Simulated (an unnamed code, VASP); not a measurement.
Two plane-wave programs on GaBiSe4

```xyz
6
Lattice="2.8334 -5.6996 0.0000 2.8334 5.6996 0.0000 0.0000 0.0000 4.7560" Properties=species:S:1:pos:R:3 pbc="T T T"
Ga    2.8334    0.0000    0.0000
Bi    0.0000    0.0000    2.3780
Se    2.8334    3.7628    0.0000
Se    2.8334   -3.7628    0.0000
Se    1.4167    2.8498    2.3780
Se    1.4167   -2.8498    2.3780
```

Alike in both runs: functional PBE; k mesh 2 × 2 × 3; occupations gaussian, width 0.15 eV; no spin polarisation.

The unnamed code relaxed the structure, and its values are those at the end. VASP's run is a single point on that final structure, the one shown.

|  | VASP | unnamed code |
| --- | --- | --- |
| version | VASP 6.6.1 | unnamed code |
| potentials or method | VASP PAW PBE potentials, release 64 (Ga_d, Bi_d, Se) | scalar-relativistic, plane waves, PAW |
| plane-wave cutoff (eV) | 500 | 420 |
| valence electrons in the cell | 52 | 92 |

The unnamed code gave:

```
gap on the k mesh at the Fermi level (eV) : none
pressure (GPa)                            : 0.0
rms of the force components (eV/Å)        : 0.012
```

Which values does VASP return?

gap on the k mesh at the Fermi level (eV): none; pressure (GPa): 0.0; rms of the force components (eV/Å): 0.010.

A gap of «none» marks a metal or a gap that the smearing closes. VASP's potentials hold 52 valence electrons a cell and the unnamed code's 92, so a difference there can come from the potentials and not from the codes.

The k mesh is coarse, so the values compare programs but aren't converged. Spin-orbit coupling is off throughout.

Cost of the runs:

|  | unnamed code | VASP |
| --- | --- | --- |
| wall time | 23 s | not given |
| run on | 1 thread | 1 core |
| processor | Intel Xeon at 2.7 GHz | Intel Xeon 8481C |
| launch command | `dft run input.yaml --threads 1 --pin off --max-ram 2560MiB --backend cpu --events-out ev --progress --plain --runs-dir out` | `mpirun -np 1 vasp_std > vasp.out` |

Each time is that of a single run on a shared host, so it is rough. The unnamed code's time covers its whole relaxation, of 6 steps. The unnamed code was a development build. These times show the scale of the cost.
